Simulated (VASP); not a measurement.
Wanted: the native input for a VASP 6.6.1 run.

```yaml
Task: single point
Functional: PBE0
Potentials_or_basis: VASP PAW PBE potentials, release 64 (Pb_d, S)
Cutoff: 520 eV
k_mesh: 4 × 4 × 4
Occupations: fermi-dirac, width 0.05 eV
Spin: no spin polarisation
Dipole_correction: no
Grid_for_exact_exchange_PRECFOCK: Normal
Further_INCAR_settings: ALGO = Normal; EDIFF = 1e-06; NBANDS = 17
Share_of_exact_exchange: 0.25
```

PbS:

```
CELL_PARAMETERS angstrom
0.00000 2.90521 2.90521
2.90521 0.00000 2.90521
2.90521 2.90521 0.00000
ATOMIC_POSITIONS crystal
Pb 0.00000 0.00000 0.00000
S 0.50000 0.50000 0.50000
```

The input as run:

POSCAR

```
PbS
1.0
    0.0000000000      2.9052075019      2.9052075019
    2.9052075019      0.0000000000      2.9052075019
    2.9052075019      2.9052075019      0.0000000000
Pb S
1 1
Direct
    0.0000000000      0.0000000000      0.0000000000
    0.5000000000      0.5000000000      0.5000000000
```

INCAR.step1

```
SYSTEM = PbS
ALGO     = Normal         ! electronic algorithm
EDIFF    = 1E-5           ! SCF threshold, eV
ENCUT    = 520            ! plane-wave cutoff, eV
GGA      = PE             ! functional
ISIF     = 2              ! what is computed and relaxed
ISMEAR   = -1             ! smearing method
LASPH    = .TRUE.         ! aspherical terms in the spheres
LCHARG   = .FALSE.        ! write CHGCAR
LREAL    = .FALSE.        ! projectors in reciprocal space
LWAVE    = .TRUE.         ! write WAVECAR
NBANDS   = 17             ! bands
NELM     = 80             ! most SCF steps
PREC     = Accurate       ! precision mode
SIGMA    = 0.05           ! smearing width, eV
```

INCAR.step2

```
SYSTEM = PbS
AEXX     = 0.25           ! exact-exchange fraction
ALGO     = Normal         ! electronic algorithm
EDIFF    = 1E-6           ! SCF threshold, eV
ENCUT    = 520            ! plane-wave cutoff, eV
GGA      = PE             ! functional
ISIF     = 2              ! what is computed and relaxed
ISMEAR   = -1             ! smearing method
ISTART   = 1            
LASPH    = .TRUE.         ! aspherical terms in the spheres
LCHARG   = .FALSE.        ! write CHGCAR
LHFCALC  = .TRUE.         ! exact exchange
LREAL    = .FALSE.        ! projectors in reciprocal space
LWAVE    = .FALSE.        ! write WAVECAR
NBANDS   = 17             ! bands
NELM     = 80             ! most SCF steps
PREC     = Accurate       ! precision mode
PRECFOCK = Normal       
SIGMA    = 0.05           ! smearing width, eV
```

KPOINTS

```
k-points
0
G
  4 4 4
  0 0 0
```

Potentials or basis: VASP PAW PBE potentials, release 64 (Pb_d, S).

Command:

```bash
$ cat potpaw_PBE.64/Pb_d/POTCAR potpaw_PBE.64/S/POTCAR > POTCAR
$ cp INCAR.step1 INCAR
$ mpirun -np 1 vasp_std > vasp.out
$ cp INCAR.step2 INCAR
$ mpirun -np 1 vasp_std > vasp.out
```

Results of the run:

The pressure is 5.4 GPa and the band gap on the k mesh is 1.19 eV.

Caveat: the k points lie up to 0.47 Å⁻¹ apart; the PAW data sets were made with another functional, which shifts forces and pressure a little; spin-orbit coupling is left out, which moves the levels of the heavy elements.

It took 13 min on 1 thread of Intel(R) Xeon(R) Platinum 8259CL CPU @ 2.50GHz (Skylake/Cascade Lake), on a shared host, peak memory 0.18 GiB.
